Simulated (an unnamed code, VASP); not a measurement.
## BSbH2: VASP beside the unnamed code

```
B Sb H
1.0
     3.99285    0.00000    0.00000
    -1.99642    3.45791    0.00000
     0.00000    0.00000   32.00000
B Sb H
1 1 2
Direct
  0.33333 0.66667 0.50876
  0.66667 0.33333 0.49059
  0.33333 0.66667 0.54648
  0.66667 0.33333 0.43698
```

Change from the starting cell: biaxial strain +0.070, atoms relaxed.

Alike in both runs: functional PBE; dispersion D3(BJ); k mesh 9 × 9 × 1; occupations gaussian, width 0.02 eV; no spin polarisation.

The unnamed code relaxed the structure, and its values are those at the end. VASP's run is a single point on that final structure, the one shown.

```csv
,VASP,unnamed code
version,VASP 6.6.1,unnamed code
potentials or method,"VASP PAW PBE potentials, release 64 (B, Sb, H), cutoff 420 eV","scalar-relativistic, plane waves, PAW"
valence electrons in the cell,10,20
```

|  | VASP | unnamed code | unnamed code less VASP |
| --- | --- | --- | --- |
| gap on the k mesh at the Fermi level (eV) | 1.64 | 1.63 | -0.007 |
| least direct gap on the mesh (eV) | 1.64 | 1.63 | -0.007 |
| rms of the force components (eV/Å) | 0.038 | 0.001 | -0.0372 |

VASP's potentials hold 10 valence electrons a cell and the unnamed code's 20, so a difference there can come from the potentials and not from the codes. The unnamed code's warnings: stress scf threshold loose.

Neither program's run includes spin-orbit coupling.
